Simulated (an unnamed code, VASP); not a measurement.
# Two plane-wave programs on Ir

```
CELL_PARAMETERS angstrom
0.00000 1.90790 1.90790
1.90790 0.00000 1.90790
1.90790 1.90790 0.00000
ATOMIC_POSITIONS crystal
Ir 0.00000 0.00000 0.00000
```

Alike in both runs: functional LDA; k mesh 8 × 8 × 8; occupations gaussian, width 0.1 eV; no spin polarisation.

The unnamed code relaxed the structure, and its values are those at the end. VASP's run is a single point on that final structure, the one shown.

|  | VASP | unnamed code |
| --- | --- | --- |
| version | VASP 6.6.1 | unnamed code |
| potentials or method | VASP PAW LDA potentials, release 64 (Ir), cutoff 520 eV | scalar-relativistic, plane waves, PAW |
| valence electrons in the cell | 9 | 17 |

VASP gave:

- gap on the k mesh at the Fermi level (eV): none
- pressure (GPa): 2.6

Problem. Which values does the unnamed code return?

Solution. gap on the k mesh at the Fermi level (eV): none; pressure (GPa): 0.0.

LDA's correlation is that of Perdew and Zunger in VASP and of Perdew and Wang (1992) in the unnamed code. A gap of «none» marks a metal or a gap that the smearing closes. VASP's potentials hold 9 valence electrons a cell and the unnamed code's 17, so a difference there can come from the potentials and not from the codes.

Spin-orbit coupling is off throughout.

Run times:

|  | unnamed code | VASP |
| --- | --- | --- |
| wall time | 2.5 s | not given |
| run on | 4 threads | 1 core |
| processor | AMD EPYC 7R43 (Zen 3) | Intel Xeon Platinum 8488C (Sapphire Rapids) |
| launch command | `dft run input.yaml --threads 4 --pin off --max-ram 10240MiB --backend cpu --events-out ev --progress --plain --runs-dir out` | `mpirun -np 1 vasp_std > vasp.out` |

Each run was timed once on a shared host, so it is rough. The unnamed code's time covers its whole relaxation, of 5 steps. The unnamed code was a development build.
